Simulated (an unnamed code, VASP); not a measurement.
## Two plane-wave programs on Zr

Contents of INCAR:

```
PREC = Accurate
ENCUT = 520
EDIFF = 1E-7
ISMEAR = -1
SIGMA = 0.1
LREAL = False
LASPH = True
NELM = 100
ALGO = Normal
ISIF = 2
LWAVE = False
LCHARG = True
LELF = True
LVHAR = True
NBANDS = 12
```

The input KPOINTS:

```
regular mesh
0
Gamma
  13 13 13
```

File POSCAR:

```
Zr
1.0
    2.8689325676      0.0000000000      0.0000000000
    0.0000000000      2.8689325676      0.0000000000
    0.0000000000      0.0000000000      2.8689325676
Zr
1
Direct
    0.0000000000      0.0000000000      0.0000000000
```

Input for the unnamed code:

```yaml
crystal:
  lattice:
    - [2.8689325676, 0.0, 0.0]
    - [0.0, 2.8689325676, 0.0]
    - [0.0, 0.0, 2.8689325676]
  atoms:
    - { symbol: Zr, position: [0.0, 0.0, 0.0] }
hamiltonian:
  xc: lda
  pseudopotentials:
    kind: paw
    paw:
      Zr: "pseudopotentials/Zr.paw"
basis:
  ecutwfc: 420
  fft_grid_basis: typed
kpoints:
  mp_grid: { grid: [13, 13, 13], shift: [0, 0, 0] }
magnetization:
  spin_polarized: false
scf:
  occupations: { method: fermi_dirac, width: 0.1 }
  lower_state_search: "off"
output:
  stress: true
```

Alike in both runs: task single point; functional LDA; k mesh 13 × 13 × 13; occupations fermi-dirac, width 0.1 eV; no spin polarisation.

|  | VASP | unnamed code |
| --- | --- | --- |
| version | VASP 6.6.1 | unnamed code |
| potentials or method | VASP PAW LDA potentials, release 64 (Zr_sv), cutoff 520 eV | plane waves (420 eV) with PAW, scalar-relativistic |
| valence electrons in the cell | 12 | 12 |

|  | VASP | unnamed code | unnamed code less VASP |
| --- | --- | --- | --- |
| pressure (GPa) | -2.2 | -2.3 | -0.08 |

LDA's correlation is that of Perdew and Zunger in VASP and of Perdew and Wang (1992) in the unnamed code.

Cost of the runs:

|  | unnamed code | VASP |
| --- | --- | --- |
| wall time | 0.71 s | not given |
| run on | 2 threads | 1 core |
| processor | Arm Neoverse V1 | AMD EPYC 7R13 (Zen 3) |
| launch command | not recorded | `mpirun -np 1 vasp_std > vasp.out` |

Each time is that of a single run on a host shared with other jobs, which can slow it. A run may also have computed things that aren't shown. The unnamed code was a development build. These times show the scale of the cost.
